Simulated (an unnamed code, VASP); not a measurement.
# Si: VASP beside the unnamed code

```xyz
4
Lattice="-1.7968 1.7968 5.0335 1.7968 -1.7968 5.0335 1.7968 1.7968 -5.0335" Properties=species:S:1:pos:R:3 pbc="T T T"
Si    0.8984   -0.8984    6.2919
Si   -0.8984    0.8984    3.7751
Si    2.6951    0.8984   -1.2584
Si    0.8984    2.6951    1.2584
```

Alike in both runs: functional PBE; k mesh 6 × 6 × 6; occupations gaussian, width 0.1 eV; no spin polarisation.

The unnamed code relaxed the structure, and its values are those at the end. VASP's run is a single point on that final structure, the one shown.

|  | VASP | unnamed code |
| --- | --- | --- |
| version | VASP 6.6.1 | unnamed code |
| potentials or method | VASP PAW PBE potentials, release 64 (Si) | scalar-relativistic, plane waves, PAW |
| plane-wave cutoff (eV) | 520 | 420 |
| valence electrons in the cell | 16 | 16 |

```tsv
	VASP	unnamed code	unnamed code less VASP
gap on the k mesh at the Fermi level (eV)	none	none	-
pressure (GPa)	0.0	0.0	+0.05
```

A gap of «none» marks a metal or a gap that the smearing closes. The functional is the same, so the differences come from potentials, cutoffs and numerics.

The k mesh is coarse, so the values compare programs but aren't converged.

Cost of the runs:

- unnamed code: 46 s of wall time on 1 thread of an Arm Neoverse V2, started by `dft run input.yaml --threads 1 --pin off --max-ram 2560MiB --backend cpu --events-out ev --progress --plain --runs-dir out`.

Each time is that of a single run on a host shared with other jobs, which can slow it. The unnamed code's time covers its whole relaxation, of 15 steps. The unnamed code was a development build.
